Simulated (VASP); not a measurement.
# Al36O in VASP: single point with PBE

Aim: the single point of Al36O with PBE.

Everything below comes from runs of VASP 6.6.1. Logs are shortened: lines on timing, memory, paths and dates and some standing lists are left out, and cuts for length are marked.

### 1 The cell of the first run

The cell holds a slab with vacuum, 37 atoms: a = 5.707 Å, b = 5.707 Å, c = 34.261 Å, α = 90.00°, β = 90.00°, γ = 120.00°.

### 2 Single point, PBE

INCAR

```
SYSTEM = Al36O
PREC     = Accurate       ! precision mode
ENCUT    = 520            ! plane-wave cutoff, eV
EDIFF    = 1E-6           ! SCF threshold, eV
ISMEAR   = 0              ! smearing method
SIGMA    = 0.1            ! smearing width, eV
LREAL    = Auto         
LASPH    = .True.         ! aspherical terms in the spheres
NELM     = 100            ! most SCF steps
ALGO     = Normal         ! electronic algorithm
ISIF     = 2              ! what is computed and relaxed
LWAVE    = .False.        ! write WAVECAR
LCHARG   = .False.        ! write CHGCAR
LDIPOL   = .True.       
IDIPOL   = 3            
DIPOL    = 0.5 0.5 0.398
GGA      = PE             ! functional
NBANDS   = 81             ! bands
```

KPOINTS

```
Automatic mesh
0
Gamma
  6 6 1
  0 0 0
```

POSCAR

```
Al36O
1.0
    5.7070863106      0.0000000000      0.0000000000
   -2.8535431553      4.9424817266      0.0000000000
    0.0000000000      0.0000000000     34.2605580927
Al O
36 1
Direct
    0.1666666667      0.3333333334      0.1167523305
    0.1666666667      0.8333333334      0.1167523305
    0.6666666667      0.3333333334      0.1167523305
    0.6666666667      0.8333333333      0.1167523305
    0.0000000000      0.0000000000      0.1852090274
    0.0000000000      0.5000000000      0.1852090274
    0.5000000000      0.0000000000      0.1852090274
    0.5000000000      0.5000000000      0.1852090274
    0.3333333333      0.1666666667      0.2536657244
    0.3333333333      0.6666666667      0.2536657244
    0.8333333333      0.1666666667      0.2536657244
    0.8333333333      0.6666666667      0.2536657244
    0.0000000000      0.0000000000      0.3221224214
    0.0000000000      0.5000000000      0.3221224214
    0.5000000000      0.0000000000      0.3221224214
    0.5000000000      0.5000000000      0.3221224214
    0.1666666667      0.3333333334      0.3899858423
    0.1666666667      0.8333333334      0.3899858423
    0.6666666667      0.3333333334      0.3899858423
    0.6666666667      0.8333333333      0.3899858423
    0.0000000000      0.0000000000      0.4578168580
    0.0000000000      0.5000000000      0.4578168580
    0.5000000000      0.0000000000      0.4578168580
    0.5000000000      0.5000000000      0.4578168580
    0.3333333333      0.1666666667      0.5268325045
    0.3333333333      0.6666666667      0.5268325045
    0.8333333333      0.1666666667      0.5268325045
    0.8333333333      0.6666666667      0.5268325045
    0.0000000000      0.0000000000      0.5950901730
    0.0000000000      0.5000000000      0.5950901730
    0.5000000000      0.0000000000      0.5950901730
    0.5000000000      0.5000000000      0.5950901730
    0.1666666667      0.3333333334      0.6643370499
    0.1666666667      0.8333333334      0.6643370499
    0.6666666667      0.3333333334      0.6643370499
    0.6666666667      0.8333333333      0.6643370499
    0.1666666667      0.5833333334      0.6950943162
```

Potentials or basis: VASP PAW PBE potentials, release 64 (Al, O).

Command:

```console
> cat potpaw_PBE.64/Al/POTCAR potpaw_PBE.64/O/POTCAR > POTCAR
> mpirun -np 1 vasp_std > vasp.out
```

OUTCAR:

```text
SYSTEM = Al36O
   PREC = Accurate
   ENCUT = 520
   EDIFF = 1E-6
   ISMEAR = 0
   LREAL = Auto
   LASPH = .True.
   NELM = 100
   ISIF = 2
   GGA = PE

 ion  position               nearest neighbor table
   1  0.167  0.333  0.117-   4 2.85   3 2.85   3 2.85   2 2.85   2 2.85   4 2.85   8 2.87   6 2.87
                             5 2.87
   2  0.167  0.833  0.117-   4 2.85   3 2.85   1 2.85   1 2.85   3 2.85   4 2.85   7 2.87   5 2.87
                             6 2.87
   3  0.667  0.333  0.117-   4 2.85   1 2.85   1 2.85   2 2.85   2 2.85   4 2.85   6 2.87   8 2.87
                             7 2.87
   4  0.667  0.833  0.117-   3 2.85   2 2.85   1 2.85   2 2.85   1 2.85   3 2.85   5 2.87   8 2.87
                             7 2.87
   5  0.000  0.000  0.185-   7 2.85   7 2.85   8 2.85   6 2.85   6 2.85   8 2.85   4 2.87   2 2.87
                             1 2.87   9 2.87  12 2.87  11 2.87
   6  0.000  0.500  0.185-   8 2.85   8 2.85   5 2.85   5 2.85   7 2.85   7 2.85   3 2.87   1 2.87
                             2 2.87  10 2.87  11 2.87  12 2.87
   7  0.500  0.000  0.185-   5 2.85   5 2.85   8 2.85   8 2.85   6 2.85   6 2.85   2 2.87   4 2.87
                             3 2.87  11 2.87  10 2.87   9 2.87
   8  0.500  0.500  0.185-   6 2.85   6 2.85   7 2.85   7 2.85   5 2.85   5 2.85   1 2.87   3 2.87
                             4 2.87  12 2.87   9 2.87  10 2.87
   9  0.333  0.167  0.254-  11 2.85  11 2.85  12 2.85  10 2.85  10 2.85  12 2.85  13 2.87   5 2.87
[... 40 lines left out ...]
                            27 2.86  36 2.89  34 2.89  33 2.89
  30  0.000  0.500  0.595-  32 2.85  32 2.85  29 2.85  29 2.85  31 2.85  31 2.85  26 2.86  27 2.86
                            28 2.86  35 2.89  33 2.89  34 2.89
  31  0.500  0.000  0.595-  29 2.85  29 2.85  32 2.85  32 2.85  30 2.85  30 2.85  27 2.86  26 2.86
                            25 2.86  34 2.89  36 2.89  35 2.89
  32  0.500  0.500  0.595-  30 2.85  30 2.85  31 2.85  31 2.85  29 2.85  29 2.85  28 2.86  25 2.86
                            26 2.86  33 2.89  35 2.89  36 2.89
  33  0.167  0.333  0.664-  37 1.77  36 2.85  35 2.85  35 2.85  34 2.85  34 2.85  36 2.85  32 2.89
                            30 2.89  29 2.89
  34  0.167  0.833  0.664-  37 1.77  36 2.85  33 2.85  33 2.85  35 2.85  35 2.85  36 2.85  31 2.89
                            29 2.89  30 2.89
  35  0.667  0.333  0.664-  36 2.85  33 2.85  33 2.85  34 2.85  34 2.85  36 2.85  30 2.89  32 2.89
                            31 2.89
  36  0.667  0.833  0.664-  35 2.85  34 2.85  33 2.85  34 2.85  33 2.85  35 2.85  29 2.89  32 2.89
                            31 2.89
  37  0.167  0.583  0.695-  33 1.77  34 1.77

  LATTYP: Found a hexagonal cell.
 ALAT       =     5.7070863106
 C/A-ratio  =     6.0031610227

  Lattice vectors:

 A1 = (   5.7070863106,   0.0000000000,   0.0000000000)
 A2 = (  -2.8535431553,   4.9424817266,   0.0000000000)
 A3 = (   0.0000000000,   0.0000000000,  34.2605580927)

Analysis of symmetry for initial positions (statically):
=====================================================================
 Subroutine PRICEL returns:
 Original cell was already a primitive cell.

 Routine SETGRP: Setting up the symmetry group for a
 hexagonal supercell.

 Subroutine GETGRP returns: Found  2 space group operations
 (whereof  2 operations were pure point group operations)
 out of a pool of 24 trial point group operations.

The static configuration has the point symmetry C_1h.

Analysis of symmetry for dynamics (positions and initial velocities):
=====================================================================
 Subroutine PRICEL returns:
 Original cell was already a primitive cell.

 Routine SETGRP: Setting up the symmetry group for a
 hexagonal supercell.

 Subroutine GETGRP returns: Found  2 space group operations
 (whereof  2 operations were pure point group operations)
 out of a pool of 24 trial point group operations.

The dynamic configuration has the point symmetry C_1h.

 Subroutine INISYM returns: Found  2 space group operations
 (whereof  2 operations are pure point group operations),
 and found     1 'primitive' translations

----------------------------------------------------------------------------------------

                                     Primitive cell

  volume of cell :     966.3934

  direct lattice vectors                    reciprocal lattice vectors
     5.707086311  0.000000000  0.000000000     0.175220760  0.101163753  0.000000000
    -2.853543155  4.942481727  0.000000000     0.000000000  0.202327506  0.000000000
     0.000000000  0.000000000 34.260558093     0.000000000  0.000000000  0.029188083

  length of vectors
     5.707086311  5.707086311 34.260558093     0.202327506  0.202327506  0.029188083

  position of ions in fractional coordinates (direct lattice)
[... 105 lines left out ...]
            Coordinates               Weight
  0.000000  0.000000  0.000000      1.000000
  0.166667 -0.000000  0.000000      2.000000
  0.000000  0.166667  0.000000      4.000000
  0.333333 -0.000000  0.000000      2.000000
  0.000000  0.333333  0.000000      4.000000
  0.500000 -0.000000  0.000000      1.000000
  0.000000  0.500000  0.000000      2.000000
  0.166667  0.166667  0.000000      4.000000
 -0.166667  0.333333  0.000000      2.000000
  0.333333  0.166667  0.000000      4.000000
 -0.166667  0.500000  0.000000      4.000000
  0.500000  0.333333  0.000000      4.000000
  0.333333  0.333333  0.000000      2.000000
   k-points           NKPTS =     13   k-points in BZ     NKDIM =     13   number of bands    NBANDS=     81
   number of dos      NEDOS =    301   number of ions     NIONS =     37
   total plane-waves  NPLWV = 451584
   dimension x,y,z NGX =    42 NGY =   42 NGZ =  256
   dimension x,y,z NGXF=    84 NGYF=   84 NGZF=  512
   ions per type =              36   1
   NGX,Y,Z   is equivalent  to a cutoff of  12.23, 12.23, 12.42 a.u.
   NGXF,Y,Z  is equivalent  to a cutoff of  24.47, 24.47, 24.84 a.u.
 SYSTEM =  Al36O
   PREC   = accura    normal or accurate (medium, high low for compatibility)
   ISTART =      0    job   : 0-new  1-cont  2-samecut
   ICHARG =      2    charge: 1-file 2-atom 10-const
   ISPIN  =      1    spin polarized calculation?
   LNONCOLLINEAR =      F non collinear calculations
   LSORBIT =      F    spin-orbit coupling
   LASPH  =      T    aspherical Exc in radial PAW
   ENCUT  =  520.0 eV  38.22 Ry    6.18 a.u.  10.61 10.61 63.70*2*pi/ulx,y,z
   NELM   =    100;   NELMIN=  2; NELMDL= -5     # of ELM steps
   EDIFF  = 0.1E-05   stopping-criterion for ELM
   LREAL  =      T    real-space projection
   EDIFFG = 0.1E-04   stopping-criterion for IOM
   NSW    =      0    number of steps for IOM
   IBRION =     -1    ionic relax: 0-MD 1-quasi-New 2-CG
   NFREE  =      0    steps in history (QN), initial steepest desc. (CG)
   ISIF   =      2    stress and relaxation
   ISYM   =      2    0-nonsym 1-usesym 2-fastsym
   POTIM  = 0.5000    time-step for ionic-motion
   TEBEG  =    0.0;   TEEND  =   0.0 temperature during run
   PSTRESS=    0.0 pullay stress
   NELECT =     114.0000    total number of electrons
   NUPDOWN=      -1.0000    fix difference up-down
   EMIN   =  10.00;   EMAX   =-10.00  energy-range for DOS
   EFERMI =   0.00;   METHOD = LEGACY
   ISMEAR =     0;   SIGMA  =   0.10  broadening in eV -4-tet -1-fermi 0-gaus
   EFERMI_NEDOS =   21; number of points for ismear=-14 and -15
   IALGO  =     38    algorithm
   IMIX   =      4    mixing-type and parameters
     AMIX     =   0.40;   BMIX     =  1.00
     AMIX_MAG =   1.60;   BMIX_MAG =  1.00
  volume/ion in A,a.u.               =      26.12       176.26
  Fermi-wavevector in a.u.,A,eV,Ry     =   0.802894  1.517251  8.770853  0.644640
  Thomas-Fermi vector in A             =   1.910659
   LORBIT       =      0    0 simple, 1 ext, 2 COOP (PROOUT), +10 PAW based schemes
   GGA     = PE    functional components
   LHFCALC =     F    Hartree Fock is set to
   AEXX    =    0.0000 exact exchange contribution
   IVDW    =     0    specifies the selected vdW correction
   LEPSILON=     F    determine dielectric tensor
   LRPA    =     F    only Hartree local field effects (RPA)
 non-spin polarized calculation
 Gauss-broadening in eV      SIGMA  =   0.10
  energy-cutoff  :      520.00
  volume of cell :      966.39
 maximum number of plane-waves:     26167
   NGX = 21   NGY = 21   NGZ =127

 dipolmoment           0.000000      0.000000     -0.036724 electrons x Angstroem

 number of electron     114.0000006 magnetization

 dipolmoment           0.000000      0.000000      0.074840 electrons x Angstroem

 Free energy of the ion-electron system (eV)
  ---------------------------------------------------
  ext. energy  EPLUGINS =         0.00000000
  ---------------------------------------------------
  free energy    TOTEN  =      -140.06548197 eV

  energy without entropy =     -139.99492179  energy(sigma->0) =     -140.03020188

 E-fermi :   3.3518     XC(G=0):  -6.8526

 val. band max:        3.3503558719   @ k =  -0.1667   0.5000   0.0000
 cond. band min:       3.3523804582   @ k =   0.3333   0.1667   0.0000
 fundamental gap:      0.0020245863
 Fermi energy:         3.3518364679

 k-point     1 :       0.0000    0.0000    0.0000
  band No.  band energies     occupation
      1     -15.9505      2.00000
      2      -7.6812      2.00000
      3      -7.4220      2.00000
      4      -7.0473      2.00000
      5      -6.4940      2.00000
      6      -5.8092      2.00000
[... 925 lines left out ...]
     68       5.8964      0.00000
     69       5.9031      0.00000
 [bands above 69 left out]

------------------------ aborting loop because EDIFF is reached ----------------------------------------

 vacuum level on the upper side and lower side of the slab       (xc-potential included)         0.151        -0.267

  FORCE on cell =-STRESS in cart. coord.  units (eV):
  Direction    XX          YY          ZZ          XY          YZ          ZX
  --------------------------------------------------------------------------------------
  -------------------------------------------------------------------------------------
  Total       -1.8122528     -3.1705221     -2.0526240      1.1762958      0.5559133      0.9628701
  in kB       -3.0045221     -5.2563881     -3.4030321      1.9501732      0.9216451      1.5963361
  external PRESSURE =      -3.8879808 kB  Pullay stress =       0.0000000 kB

 VOLUME and BASIS-vectors are now :
 -----------------------------------------------------------------------------
  energy-cutoff  :      520.00
  volume of cell :      966.39
      direct lattice vectors                 reciprocal lattice vectors
     5.707086311  0.000000000  0.000000000     0.175220760  0.101163753  0.000000000
    -2.853543155  4.942481727  0.000000000     0.000000000  0.202327506  0.000000000
     0.000000000  0.000000000 34.260558093     0.000000000  0.000000000  0.029188083

 POSITION                                       TOTAL-FORCE (eV/Angst)
 -----------------------------------------------------------------------------------
      0.00000      1.64749      4.00000        -0.000827     -0.005083     -0.010359
     -1.42677      4.11873      4.00000        -0.004816      0.001825     -0.010359
      2.85354      1.64749      4.00000        -0.001296     -0.000748     -0.009909
      1.42677      4.11873      4.00000         0.006262      0.003615     -0.011335
      0.00000      0.00000      6.34536        -0.000656     -0.000379      0.067998
     -1.42677      2.47124      6.34536         0.001531      0.000884      0.048728
[... 29 lines left out ...]
      1.42677      4.11873     22.76056         0.472571      0.272839     -0.158500
     -0.71339      2.88311     23.81432         0.302960      0.174914      0.040202
 -----------------------------------------------------------------------------------
    total drift:                                0.000032      0.000018     -0.071188

  FREE ENERGIE OF THE ION-ELECTRON SYSTEM (eV)
  ---------------------------------------------------
  free  energy   TOTEN  =      -140.0654819683 eV

  energy  without entropy=     -139.9949217936  energy(sigma->0) =     -140.03020188

 vacuum level on the upper side and lower side of the slab         7.835         7.381
```

Wall time 1.5 h (1 thread of Intel Xeon 8259CL, shared host); peak memory 1.2 GiB.

Results:

```
Free energy            : -140.0655 eV
Largest force          : 0.821 eV/Å
Band gap on the k mesh : zero (bands 57 and 58 overlap by 1.46 eV)
```

Forces in eV/Å, atoms in the order of the input:
```
Al  -0.001 -0.005 -0.010
Al  -0.005  0.002 -0.010
Al  -0.001 -0.001 -0.010
Al   0.006  0.004 -0.011
Al  -0.001  0.000  0.068
Al   0.002  0.001  0.049
Al  -0.007 -0.002  0.071
Al  -0.006 -0.005  0.071
Al  -0.006 -0.003 -0.036
Al   0.006  0.003 -0.040
Al   0.005 -0.007 -0.035
Al  -0.003  0.008 -0.035
Al  -0.007 -0.004 -0.011
Al   0.005  0.003  0.007
Al   0.007 -0.001 -0.012
Al   0.003  0.007 -0.012
Al  -0.029  0.039 -0.006
Al   0.020 -0.045 -0.006
Al   0.027  0.016 -0.023
Al  -0.027 -0.016 -0.043
Al   0.030  0.017  0.058
Al   0.018  0.011  0.013
Al   0.008 -0.021  0.045
Al  -0.014  0.017  0.045
Al  -0.010 -0.006 -0.011
Al  -0.028 -0.016  0.046
Al  -0.016  0.060  0.001
Al   0.044 -0.043  0.001
Al  -0.020 -0.012 -0.054
Al  -0.094 -0.054  0.017
Al  -0.071 -0.096  0.086
Al  -0.119 -0.014  0.086
Al   0.363 -0.736 -0.013
Al  -0.456  0.682 -0.013
Al  -0.399 -0.230 -0.158
Al   0.473  0.273 -0.159
O    0.303  0.175  0.040
```
